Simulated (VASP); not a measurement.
# AlSi16 (a cell with a defect) in VASP: molecular dynamics with PBE

Aim: the molecular dynamics of AlSi16 (a cell with a defect) with PBE.

Everything below comes from runs of VASP 6.6.1. Logs are shortened: lines on timing, memory, paths and dates and some standing lists are left out, and cuts for length are marked.

## (1) The cell of the first run

The cell holds a defect, 17 atoms: a = 7.679 Å, b = 7.679 Å, c = 7.679 Å, α = 60.00°, β = 60.00°, γ = 60.00°.

## (2) Molecular dynamics, PBE, collinear spin, zero start

INCAR reads:

```
PREC = Accurate ; ENCUT = 520
EDIFF = 1E-5 ; ISMEAR = -1
SIGMA = 0.02 ; LREAL = Auto
LASPH = T ; NELM = 150
ALGO = Fast ; ISIF = 2
LWAVE = F ; LCHARG = F
ISPIN = 2 ; MAGMOM = 0 0 0 0 0 0 0 0 0 0 0 0 0 0 0 0 0
LORBIT = 11 ; GGA = PE
IBRION = 0 ; NSW = 40
POTIM = 2.0 ; TEBEG = 900.0
TEEND = 900.0 ; ISYM = 0
NELMIN = 4 ; RANDOM_SEED = 621933 0 0
MDALGO = 2 ; SMASS = 0
```

KPOINTS reads:

```
regular mesh
0
Gamma
  2 2 2
```

POSCAR reads:

```
AlSi16
1.0
    0.0000000000      5.4300000000      5.4300000000
    5.4300000000      0.0000000000      5.4300000000
    5.4300000000      5.4300000000      0.0000000000
Si Al
16 1
Direct
    0.0048773200      0.0042673200     -0.0132340800
    0.1267880500      0.1262723200      0.1236693200
    0.0049157300      0.0043642800      0.5044455000
    0.1256894800      0.1248267400      0.6249829000
   -0.0035489600      0.5012032000      0.0012799100
    0.1267549400      0.6234938900      0.1236209200
    0.0048864100      0.4866064700      0.5043831400
    0.1267999100      0.6235631400      0.6263459800
    0.5017287800     -0.0040459700      0.0012492200
    0.6241225200      0.1262029300      0.1235774900
    0.4874875700      0.0042049900      0.5043106300
    0.6241836300      0.1262558300      0.6263163600
    0.5017181100      0.5011915800      0.0012543000
    0.6254211300      0.6248828300      0.1249628100
    0.5017361500      0.5011812500      0.4960198400
    0.6241400500      0.6234691800      0.6262785700
    0.8757172800      0.8748138300      0.3749656000
```

Potentials or basis: VASP PAW PBE potentials, release 64 (Si, Al).

Launch:

```sh
$ cat potpaw_PBE.64/Si/POTCAR potpaw_PBE.64/Al/POTCAR > POTCAR
$ mpirun -np 1 vasp_std > vasp.out
```

OUTCAR:

```text
PREC = Accurate
   ENCUT = 520
   EDIFF = 1E-5
   ISMEAR = -1
   LREAL = Auto
   LASPH = T
   NELM = 150
   ISIF = 2
   ISPIN = 2
   LORBIT = 11
   GGA = PE
   IBRION = 0
   NSW = 40
   POTIM = 2.0
   TEBEG = 900.0
   ISYM = 0
   NELMIN = 4

 ion  position               nearest neighbor table
   1  0.005  0.004  0.987-   4 2.27  10 2.39   6 2.39   2 2.39  17 2.43
   2  0.127  0.126  0.124-   5 2.35   9 2.35   3 2.39   1 2.39  17 2.73
   3  0.005  0.004  0.504-   4 2.27  12 2.39   2 2.39   8 2.39  17 2.43
   4  0.126  0.125  0.625-   3 2.27   7 2.27   1 2.27  11 2.27
   5  0.996  0.501  0.001-  14 2.33   2 2.35   8 2.35   6 2.35
   6  0.127  0.623  0.124-   5 2.35  13 2.35   7 2.39   1 2.39  17 2.73
   7  0.005  0.487  0.504-   4 2.27  16 2.39   6 2.39   8 2.39  17 2.43
   8  0.127  0.624  0.626-   5 2.35  15 2.35   3 2.39   7 2.39  17 2.73
   9  0.502  0.996  0.001-  14 2.33  12 2.35   2 2.35  10 2.35
  10  0.624  0.126  0.124-   9 2.35  13 2.35  11 2.39   1 2.39  17 2.73
  11  0.487  0.004  0.504-   4 2.27  10 2.39  16 2.39  12 2.39  17 2.43
  12  0.624  0.126  0.626-  15 2.35   9 2.35   3 2.39  11 2.39  17 2.73
  13  0.502  0.501  0.001-  14 2.33   6 2.35  16 2.35  10 2.35
  14  0.625  0.625  0.125-   5 2.33  15 2.33   9 2.33  13 2.33
  15  0.502  0.501  0.496-  14 2.33  12 2.35   8 2.35  16 2.35
  16  0.624  0.623  0.626-  15 2.35  13 2.35  11 2.39   7 2.39  17 2.73
  17  0.876  0.875  0.375-   1 2.43   7 2.43   3 2.43  11 2.43   8 2.73   2 2.73   6 2.73  12 2.73
                            16 2.73  10 2.73

IMPORTANT INFORMATION: All symmetrisations will be switched off!
NOSYMM: (Re-)initialisation of all symmetry stuff for point group C_1.

----------------------------------------------------------------------------------------

                                     Primitive cell

  volume of cell :     320.2060

  direct lattice vectors                    reciprocal lattice vectors
     0.000000000  5.430000000  5.430000000    -0.092081031  0.092081031  0.092081031
     5.430000000  0.000000000  5.430000000     0.092081031 -0.092081031  0.092081031
     5.430000000  5.430000000  0.000000000     0.092081031  0.092081031 -0.092081031

  length of vectors
     7.679179644  7.679179644  7.679179644     0.159489025  0.159489025  0.159489025

  position of ions in fractional coordinates (direct lattice)
     0.004877320  0.004267320  0.986765920
     0.126788050  0.126272320  0.123669320
     0.004915730  0.004364280  0.504445500
[... 135 lines left out ...]
  ext. energy  EPLUGINS =         0.00000000
  ---------------------------------------------------
  free energy    TOTEN  =       -86.69696031 eV

  energy without entropy =      -86.69001193  energy(sigma->0) =      -86.69348612

------------------------ aborting loop because EDIFF is reached ----------------------------------------

  FORCE on cell =-STRESS in cart. coord.  units (eV):
  Direction    XX          YY          ZZ          XY          YZ          ZX
  --------------------------------------------------------------------------------------
  -------------------------------------------------------------------------------------
  Total       10.7938355     10.7900207     10.7912223     -0.0071820      0.0008190     -0.0113409
  in kB       54.0078507     53.9887626     53.9947751     -0.0359356      0.0040981     -0.0567452
  external PRESSURE =      53.9971295 kB  Pullay stress =       0.0000000 kB
[... 162 lines left out ...]
  ENERGY OF THE ELECTRON-ION-THERMOSTAT SYSTEM (eV)
  ---------------------------------------------------
% ion-electron   TOTEN  =       -86.515123  see above
  kinetic energy EKIN   =         1.682100
  kin. lattice  EKIN_LAT=         0.000000  (temperature  813.33 K)
  nose potential ES     =        -0.001160
  nose kinetic   EPS    =         0.000058
  ---------------------------------------------------
  total energy   ETOTAL =       -84.834125 eV

[... ionic steps 4 to 37 ...]

--------------------------------------- Ionic step       38  -------------------------------------------

 number of electron      67.0000000 magnetization       0.0002492

------------------------ aborting loop because EDIFF is reached ----------------------------------------
[... 119 lines left out ...]
--------------------------------------- Ionic step       40  -------------------------------------------

 number of electron      67.0000000 magnetization      -0.0003473

 Free energy of the ion-electron system (eV)
  ---------------------------------------------------
  ext. energy  EPLUGINS =         0.00000000
  ---------------------------------------------------
  free energy    TOTEN  =       -83.77114543 eV

  energy without entropy =      -83.76063199  energy(sigma->0) =      -83.76588871

 E-fermi :   6.7717     XC(G=0):  -9.7156

 val. band max:        6.7401878002   @ k =   0.0000   0.0000   0.0000
 cond. band min:       6.7821394044   @ k =   0.5000   0.5000   0.5000
 fundamental gap:      0.0419516042
 Fermi energy:         6.7717448925

 spin component 1

 k-point     1 :       0.0000    0.0000    0.0000
  band No.  band energies     occupation
      1      -5.9545      1.00000
      2      -3.7567      1.00000
      3      -3.5121      1.00000
      4      -3.4097      1.00000
      5      -3.3240      1.00000
      6      -2.2255      1.00000
[... 349 lines left out ...]
     41       9.4122      0.00000
     42       9.7000      0.00000
 Fermi energy:         6.7717448925

 spin component 2

 k-point     1 :       0.0000    0.0000    0.0000
  band No.  band energies     occupation
      1      -5.9545      1.00000
      2      -3.7567      1.00000
      3      -3.5121      1.00000
      4      -3.4097      1.00000
      5      -3.3240      1.00000
      6      -2.2255      1.00000
[... 399 lines left out ...]
  ENERGY OF THE ELECTRON-ION-THERMOSTAT SYSTEM (eV)
  ---------------------------------------------------
% ion-electron   TOTEN  =       -83.771145  see above
  kinetic energy EKIN   =         1.683717
  kin. lattice  EKIN_LAT=         0.000000  (temperature  814.11 K)
  nose potential ES     =        -2.873887
  nose kinetic   EPS    =         0.129066
  ---------------------------------------------------
  total energy   ETOTAL =       -84.832249 eV

 total charge

# of ion       s       p       d       tot
------------------------------------------
    1        0.794   0.853   0.000   1.647
    2        0.758   0.925   0.000   1.683
    3        0.772   0.880   0.000   1.652
    4        0.791   0.934   0.000   1.724
    5        0.753   0.903   0.000   1.656
    6        0.763   0.896   0.000   1.659
[... 9 lines left out ...]
   16        0.761   0.870   0.000   1.631
   17        0.473   0.367   0.000   0.840
--------------------------------------------------
tot         12.683  15.019   0.000  27.702

 magnetization (x)

# of ion       s       p       d       tot
------------------------------------------
    1       -0.000   0.000   0.000   0.000
    2       -0.000   0.000   0.000   0.000
    3        0.000   0.000   0.000   0.000
    4        0.000  -0.000   0.000   0.000
    5        0.000   0.000   0.000   0.000
    6       -0.000  -0.000   0.000  -0.000
[... 9 lines left out ...]
   16       -0.000  -0.000   0.000  -0.000
   17        0.000  -0.000   0.000   0.000
--------------------------------------------------
tot          0.000  -0.000   0.000  -0.000
```

OSZICAR:

```text
N       E                     dE             d eps       ncg     rms          rms(c)
DAV:   1     0.177706881153E+03    0.17771E+03   -0.25716E+04  1344   0.131E+03
DAV:   2    -0.721960240536E+02   -0.24990E+03   -0.24097E+03  1646   0.185E+02
DAV:   3    -0.879450696357E+02   -0.15749E+02   -0.15432E+02  1752   0.414E+01
[... 258 lines left out ...]
DAV:   1    -0.837709316480E+02    0.10655E+00   -0.27747E-02  2254   0.150E+00    0.493E-02
RMM:   2    -0.837711165898E+02   -0.18494E-03   -0.19850E-03  1344   0.187E-01    0.180E-02
RMM:   3    -0.837711414637E+02   -0.24874E-04   -0.27048E-04  1356   0.717E-02    0.197E-02
RMM:   4    -0.837711454262E+02   -0.39624E-05   -0.56684E-05  1044   0.324E-02
     40 T=   814. E= -.84832249E+02 F= -.83771145E+02 E0= -.83765889E+02  EK= 0.16837E+01 SP= -.29E+01 SK= 0.13E+00 mag=     -0.000
```

It took 2.7 h on 1 thread of Oxide Virtual Turin-like, shared host; peak memory 0.94 GiB.

What came out:

```yaml
Valence_electrons_inside_the_program's_atomic_spheres: Si 1.65, 1.68, 1.72, 1.66, 1.63, 1.74, 1.69, 1.76, 1.67 (each value once); Al 0.84
```

The path:
| step | potential energy change (eV) | largest force (eV/Å) | pressure (GPa) | volume (Å³) | temperature (K) |
| --- | --- | --- | --- | --- | --- |
| 1 | 0.0000 | 0.0156 | 5.40 | 320.21 | 900 |
| 2 | 0.0475 | 0.5954 | 5.44 | 320.21 | 877 |
| 3 | 0.1818 | 1.1270 | 5.57 | 320.21 | 813 |
| 4 | 0.3856 | 1.5886 | 5.76 | 320.21 | 718 |
| 5 | 0.6338 | 1.9768 | 6.00 | 320.21 | 604 |
| 6 | 0.8971 | 2.2838 | 6.25 | 320.21 | 486 |
| 7 | 1.1455 | 2.5702 | 6.48 | 320.21 | 378 |
| 8 | 1.3519 | 2.7349 | 6.66 | 320.21 | 292 |
| 9 | 1.4955 | 2.7502 | 6.77 | 320.21 | 239 |
| 10 | 1.5646 | 2.8173 | 6.81 | 320.21 | 223 |
| 11 | 1.5580 | 2.8603 | 6.76 | 320.21 | 248 |
| 12 | 1.4844 | 2.8486 | 6.65 | 320.21 | 314 |
| 13 | 1.3609 | 2.7827 | 6.48 | 320.21 | 421 |
| 14 | 1.2106 | 2.6660 | 6.29 | 320.21 | 562 |
| 15 | 1.0600 | 2.4956 | 6.10 | 320.21 | 732 |
| 16 | 0.9360 | 2.2679 | 5.93 | 320.21 | 919 |
| 17 | 0.8624 | 1.9911 | 5.81 | 320.21 | 1110 |
| 18 | 0.8567 | 2.3753 | 5.76 | 320.21 | 1291 |
| 19 | 0.9276 | 2.7882 | 5.81 | 320.21 | 1445 |
| 20 | 1.0745 | 3.1574 | 5.94 | 320.21 | 1558 |
| 21 | 1.2896 | 3.5193 | 6.13 | 320.21 | 1621 |
| 22 | 1.5608 | 3.7111 | 6.34 | 320.21 | 1627 |
| 23 | 1.8712 | 3.7360 | 6.56 | 320.21 | 1582 |
| 24 | 2.2013 | 3.5462 | 6.79 | 320.21 | 1493 |
| 25 | 2.5271 | 3.2858 | 7.03 | 320.21 | 1378 |
| 26 | 2.8289 | 3.9122 | 7.21 | 320.21 | 1254 |
| 27 | 3.0864 | 4.4633 | 7.31 | 320.21 | 1137 |
| 28 | 3.2753 | 4.8670 | 7.33 | 320.21 | 1045 |
| 29 | 3.3761 | 5.0690 | 7.25 | 320.21 | 991 |
| 30 | 3.3809 | 5.0496 | 7.08 | 320.21 | 981 |
| 31 | 3.2980 | 4.7980 | 6.82 | 320.21 | 1010 |
| 32 | 3.1511 | 4.3318 | 6.49 | 320.21 | 1065 |
| 33 | 2.9748 | 3.8646 | 6.13 | 320.21 | 1129 |
| 34 | 2.8078 | 3.3328 | 5.78 | 320.21 | 1180 |
| 35 | 2.6840 | 2.7378 | 5.47 | 320.21 | 1200 |
| 36 | 2.6260 | 3.0045 | 5.24 | 320.21 | 1179 |
| 37 | 2.6397 | 3.4174 | 5.08 | 320.21 | 1116 |
| 38 | 2.7131 | 3.7624 | 5.00 | 320.21 | 1023 |
| 39 | 2.8195 | 3.9920 | 4.95 | 320.21 | 916 |
| 40 | 2.9258 | 4.0829 | 4.90 | 320.21 | 814 |

Caveat: the k points lie up to 0.50 Å⁻¹ apart.
